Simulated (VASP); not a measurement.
Input of a VASP 6.6.1 run:

INCAR

```
SYSTEM = GaAuC2N2
  PREC = Accurate
  ENCUT = 520
  EDIFF = 1E-6
  ISMEAR = 0
  SIGMA = 0.1
  LREAL = .FALSE.
  LASPH = .TRUE.
  NELM = 80
  ALGO = Normal
  ISIF = 2
  LWAVE = .FALSE.
  LCHARG = .FALSE.
  GGA = PE
  NBANDS = 30
```

File KPOINTS:

```
regular mesh
0
G
  4 4 4
  0 0 0
```

The input POSCAR:

```
GaAuC2N2
1.0
    3.0942009641     -0.3961395025      0.6121828764
   -0.6575116910      5.9395359324     -0.9295009714
    0.1884055930     -2.9755961309      5.2708942098
Ga C Au N
1 2 1 2
Direct
    0.0000000000      0.0000000000      0.0000000000
    0.8012293702      0.8000625272      0.1997172998
    0.1987706298      0.1999374728      0.8002827002
    0.5000000000      0.5000000000      0.5000000000
    0.6882819975      0.6880850342      0.3118204077
    0.3117180025      0.3119149658      0.6881795923
```

Potentials or basis: VASP PAW PBE potentials, release 64 (Ga_d, C, Au, N).

The run is started by

```sh
$ cat potpaw_PBE.64/Ga_d/POTCAR potpaw_PBE.64/C/POTCAR potpaw_PBE.64/Au/POTCAR potpaw_PBE.64/N/POTCAR > POTCAR
$ mpirun -np 1 vasp_std > vasp.out
```

Estimate the pressure.

0.5 GPa.

Predict the largest force.

0.404 eV/Å.

Estimate the band gap on the k mesh.

zero (bands 21 and 22 overlap by 0.68 eV).

Stress tensor (GPa, compression positive):
```
-0.08  0.22 -0.18
 0.22  1.05 -0.68
-0.18 -0.68  0.41
```

Caveat: the k points lie up to 0.52 Å⁻¹ apart, too coarse for converged energies and pressures of a metal; spin-orbit coupling is left out, which moves the levels of the heavy elements.

Timing: the PBE single point behind this (6 atoms in its input) took 98 s of wall time on one MPI rank of virtual AMD Turin. The host was shared with other jobs, which can slow a run.
